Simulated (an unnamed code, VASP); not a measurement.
MoSe2 in VASP and in the unnamed code

Contents of INCAR:

```
SYSTEM = MoSe2
  PREC = Accurate
  ENCUT = 400
  EDIFF = 1E-6
  ISMEAR = -1
  SIGMA = 0.02
  LREAL = .FALSE.
  LASPH = .TRUE.
  NELM = 120
  ALGO = Normal
  ISIF = 2
  LWAVE = .FALSE.
  LCHARG = .TRUE.
  LDIPOL = .TRUE.
  IDIPOL = 3
  DIPOL = 0.5 0.5 0.295
  GGA = PE
  LELF = .TRUE.
  LVHAR = .TRUE.
  LVACPOTAV = .TRUE.
  NBANDS = 20
  GGA_COMPAT = .FALSE.
  NELMDL = -8
```

The input KPOINTS:

```
Automatic mesh
0
G
  12 12 1
  0 0 0
```

Contents of POSCAR:

```
MoSe2
1.0
    3.3071906083      0.0000000000      0.0000000000
   -1.6535953042      2.8641110820      0.0000000000
    0.0000000000      0.0000000000     30.4799128456
Mo Se
1 2
Direct
    0.0000000000      0.0000000000      0.2952764349
    0.3333333333      0.6666666667      0.3506150409
    0.6666666667      0.3333333333      0.2399378288
```

Input for the unnamed code:

```yaml
crystal:
  lattice:
    - [3.3071906083, 0.0, 0.0]
    - [-1.6535953042, 2.864111082, 0.0]
    - [0.0, 0.0, 30.4799128456]
  atoms:
    - { symbol: Mo, position: [0.0, 0.0, 0.2952764349] }
    - { symbol: Se, position: [0.3333333333, 0.6666666667, 0.3506150409] }
    - { symbol: Se, position: [0.6666666667, 0.3333333333, 0.2399378288] }
  periodic: [true, true, false]
kpoints:
  mp_grid: { grid: [12, 12, 1] }
  band_path:
    path:
      - [0.0, 0.0, 0.0]
      - [0.5, 0.0, 0.0]
      - [0.3333333333, 0.3333333333, 0.0]
      - [0.2333333333, 0.2333333333, 0.0]
    npoints: 1
hamiltonian:
  xc: pbe
scf:
  occupations: { method: fermi_dirac, width: 0.02 }
  n_extra_bands: 4
output:
  forces: true
  stress: true
  eigenvalues: true
```

Alike in both runs: task single point; functional PBE; k mesh 12 × 12 × 1; occupations fermi-dirac, width 0.02 eV; no spin polarisation.

|  | VASP | unnamed code |
| --- | --- | --- |
| version | VASP 6.6.1 | unnamed code |
| potentials or method | VASP PAW PBE potentials, release 64 (Mo_sv, Se) | plane waves, PAW |
| plane-wave cutoff (eV) | 400 | 420 |
| valence electrons in the cell | 26 | 46 |

VASP gave:

| Item | Value |
| --- | --- |
| rms of the force components (eV/Å) | 0.158 |

Which values does the unnamed code return?

rms of the force components (eV/Å): 0.142.

Atom by atom the forces differ by 0.016 eV/Å (rms over components). VASP's potentials hold 26 valence electrons a cell and the unnamed code's 46, so a difference there can come from the potentials and not from the codes.

Time and hardware:

- unnamed code: 5.6 s of wall time on 2 threads of an Arm Neoverse V1, started by `dft run input.yaml --threads 2 --pin off --max-ram 2764MiB --backend cpu --events-out ev --progress --plain --runs-dir out`.

Each time is that of a single run on a shared host, so it is rough. A time includes anything else that the run computed. The unnamed code was a development build.
